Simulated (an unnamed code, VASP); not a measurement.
# One calculation of TiAl, two programs

```
CELL_PARAMETERS angstrom
2.84782 0.00000 0.00000
-1.42391 2.46629 0.00000
0.00000 0.00000 4.61994
ATOMIC_POSITIONS crystal
Ti 0.00000 0.00000 0.97835
Al 0.33333 0.66667 0.50000
```

Change from the starting cell: all Ti atoms moved -0.100 Å, as atom 1 along Cartesian [0 0 1].

Alike in both runs: task single point; functional PBEsol; k mesh 24 × 24 × 14; occupations gaussian, width 0.15 eV; no spin polarisation.

```csv
,VASP,unnamed code
version,VASP 6.6.1,unnamed code
potentials or method,"VASP PAW PBE potentials, release 64 (Ti_sv, Al)","scalar-relativistic, plane waves, PAW"
plane-wave cutoff (eV),500,420
valence electrons in the cell,15,15
```

VASP gave:

- gap on the k mesh at the Fermi level (eV): none
- pressure (GPa): 0.5
- traceless stress, the component that is largest in VASP (GPa): 0.28
- rms of the force components (eV/Å): 0.433

Problem. Which values does the unnamed code return?

Solution. gap on the k mesh at the Fermi level (eV): none; pressure (GPa): 0.5; traceless stress, the component that is largest in VASP (GPa): 0.21; rms of the force components (eV/Å): 0.432.

VASP's potentials were made for PBE, not for PBEsol. Atom by atom the forces differ by 0.001 eV/Å (rms over components). A gap of «none» marks a metal or a gap that the smearing closes. With one functional, cell and mesh, what is left measures potentials, basis and numerics.

How long it took:

|  | VASP | unnamed code |
| --- | --- | --- |
| wall time | not given | 22 s |
| run on | 1 core | 1 thread |
| processor | virtual AMD Turin | Arm Neoverse V2 |
| launch command | `mpirun -np 1 vasp_std > vasp.out` | `dft run input.yaml --threads 1 --pin off --max-ram 2560MiB --backend cpu --events-out ev --progress --plain --runs-dir out` |

Each run was timed once on a shared host, so it is rough. A time includes anything else that the run computed. The unnamed code was a development build. These times show the scale of the cost.
